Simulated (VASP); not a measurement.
Here is a VASP 6.6.1 calculation.

POSCAR

```
PbSeS
1.0
    3.8024348022      0.0000000000      0.0000000000
   -1.9012174011      3.2930051350      0.0000000000
    0.0000000000      0.0000000000     30.6034323592
Pb S Se
1 1 1
Direct
    0.3333333333      0.6666666667      0.2963727752
    0.6666666667      0.3333333333      0.3494938707
    0.6666666667      0.3333333333      0.2363873341
```

Contents of INCAR.step1:

```
SYSTEM = PbSeS
PREC = Accurate
ENCUT = 520
ISMEAR = -1
SIGMA = 0.02
LREAL = .False.
LASPH = .True.
NELM = 60
LDIPOL = .True.
IDIPOL = 3
DIPOL = 0.5 0.5 0.294
NBANDS = 20
GGA = PE
ALGO = Normal
EDIFF = 1E-4
LWAVE = .True.
LCHARG = .False.
```

INCAR.step2

```
SYSTEM = PbSeS
PREC = Accurate
ENCUT = 520
EDIFF = 1E-7
ISMEAR = -1
SIGMA = 0.02
LREAL = .False.
LASPH = .True.
NELM = 60
ALGO = Normal
ISIF = 2
LWAVE = .False.
LCHARG = .False.
LDIPOL = .True.
IDIPOL = 3
DIPOL = 0.5 0.5 0.294
METAGGA = R2SCAN
LMIXTAU = .True.
NBANDS = 20
ISTART = 1
```

File KPOINTS:

```
Automatic mesh
0
Gamma
  12 12 1
  0 0 0
```

Potentials or basis: VASP PAW PBE potentials, release 64 (Pb_d, S, Se).

The run is started by

```sh
$ cat potpaw_PBE.64/Pb_d/POTCAR potpaw_PBE.64/S/POTCAR potpaw_PBE.64/Se/POTCAR > POTCAR
$ cp INCAR.step1 INCAR
$ mpirun -np 1 vasp_std > vasp.out
$ cp INCAR.step2 INCAR
$ mpirun -np 1 vasp_std > vasp.out
```

(1) Estimate the largest force.

(2) Estimate the band gap on the k mesh.

Answers

(1) 0.021 eV/Å.

(2) zero (bands 13 and 14 overlap by 0.22 eV).

Caveat: the PAW data sets were made with another functional, which shifts forces and pressure a little; spin-orbit coupling is left out, which moves the levels of the heavy elements.

Run time: the r2SCAN single point behind this (3 atoms in its input) took 13 min of wall time on one MPI rank of Intel Xeon Platinum 8488C (Sapphire Rapids). The host was shared with other jobs.
